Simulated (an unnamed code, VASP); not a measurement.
# B3Se2: VASP beside the unnamed code

```
CELL_PARAMETERS angstrom
1.55239 0.89627 7.77799
-1.55239 0.89627 7.77799
0.00000 -1.79254 7.77799
ATOMIC_POSITIONS crystal
B 0.00000 0.00000 0.00000
B 0.16672 0.16672 0.16672
B 0.83328 0.83328 0.83328
Se 0.39110 0.39110 0.39110
Se 0.60890 0.60890 0.60890
```

Alike in both runs: functional PBE; k mesh 12 × 12 × 12; occupations gaussian, width 0.1 eV; no spin polarisation.

The unnamed code relaxed the structure, and its values are those at the end. VASP's run is a single point on that final structure, the one shown.

|  | VASP | unnamed code |
| --- | --- | --- |
| version | VASP 6.6.1 | unnamed code |
| potentials or method | VASP PAW PBE potentials, release 64 (B, Se) | scalar-relativistic, plane waves, PAW |
| plane-wave cutoff (eV) | 520 | 420 |
| valence electrons in the cell | 21 | 41 |

The unnamed code gave:

* gap on the k mesh at the Fermi level (eV): none
* pressure (GPa): 0.0
* rms of the force components (eV/Å): 0.001

Question: Estimate VASP's values.

Answer: gap on the k mesh at the Fermi level (eV): none; pressure (GPa): 0.1; rms of the force components (eV/Å): 0.008.

A gap of «none» marks a metal or a gap that the smearing closes. With one functional, cell and mesh, what is left measures potentials, basis and numerics. VASP's potentials hold 21 valence electrons a cell and the unnamed code's 41, so a difference there can come from the potentials and not from the codes.

Run times:

|  | VASP | unnamed code |
| --- | --- | --- |
| wall time | not given | 49 s |
| run on | 1 core | 1 thread |
| processor | Intel Xeon 6975P-C (Granite Rapids) | Intel Xeon Platinum 8488C (Sapphire Rapids) |
| launch command | `mpirun -np 1 vasp_std > vasp.out` | `dft run input.yaml --threads 1 --pin off --max-ram 2560MiB --backend cpu --events-out ev --progress --plain --runs-dir out` |

Each run was timed once on a shared host, so it is rough. The unnamed code's time covers its whole relaxation, of 4 steps. The unnamed code was a development build. These times show the scale of the cost.
